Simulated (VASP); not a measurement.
ZnSe, 2 atoms in the cell. Symmetry: F-43m, No. 216, cubic system. Conventional cell: a = 5.354 Å, b = 5.354 Å, c = 5.354 Å, α = 90.00°, β = 90.00°, γ = 90.00°. Within 3.1 Å of Zn (site symmetry -43m) lie 4 Se at 2.32 Å. Within 3.1 Å of Se (site symmetry -43m) lie 4 Zn at 2.32 Å. 

* Program: VASP 6.6.1
* Task: single point
* Functional: LDA
* Potentials or basis: VASP PAW LDA potentials, release 64 (Zn, Se)
* Cutoff: 500 eV
* k mesh: 8 × 8 × 8
* Occupations: gaussian, width 0.01 eV
* Spin: no spin polarisation
* Dipole correction: no
* Further INCAR settings: ALGO = Normal; EDIFF = 1e-06; NBANDS = 16

Potentials or basis: VASP PAW LDA potentials, release 64 (Zn, Se).

Command:

```bash
$ cat potpaw_LDA.64/Zn/POTCAR potpaw_LDA.64/Se/POTCAR > POTCAR
$ mpirun -np 1 vasp_std > vasp.out
```

Hardware: 1 thread of Intel Xeon 8481C (shared host).

Estimate the wall time of this run.

Wall time 13 s on 1 thread of Intel Xeon 8481C (shared host), peak memory 0.15 GiB. Counts: scf iterations 11, k points 29.
